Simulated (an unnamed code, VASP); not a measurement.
# OsBr2 in VASP and in the unnamed code

```
Os Br
1.0
     3.79354    0.00000    0.00000
    -1.89677    3.28530    0.00000
     0.00000    0.00000   30.15072
Os Br
1 2
Direct
  0.00000 0.00000 0.29850
  0.33333 0.66667 0.34107
  0.66667 0.33333 0.25593
```

Alike in both runs: task single point; functional PBE; k mesh 12 × 12 × 1; no spin polarisation.

```csv
,VASP,unnamed code
version,VASP 6.6.1,unnamed code
potentials or method,"VASP PAW PBE potentials, release 64 (Os, Br)","plane waves, PAW"
plane-wave cutoff (eV),520,420
occupations,"gaussian, width 0.01 eV",fixed
valence electrons in the cell,22,30
```

```tsv
	VASP	unnamed code	unnamed code less VASP
gap on the k mesh at the Fermi level (eV)	1.21	1.21	+0.002
rms of the force components (eV/Å)	0.009	0.029	+0.0203
```

Atom by atom the forces differ by 0.020 eV/Å (rms over components). VASP's potentials hold 22 valence electrons a cell and the unnamed code's 30, so a difference there can come from the potentials and not from the codes.

Spin-orbit coupling is off throughout.

How long it took:

- unnamed code: 6.6 s of wall time on 2 threads of an Arm Neoverse V1, started by `dft run input.yaml --threads 2 --pin off --max-ram 2764MiB --backend cpu --events-out ev --progress --plain --runs-dir out`.

Each time is that of a single run on a host shared with other jobs, which can slow it. A run may also have computed things that aren't shown. The unnamed code was a development build. These times show the scale of the cost.
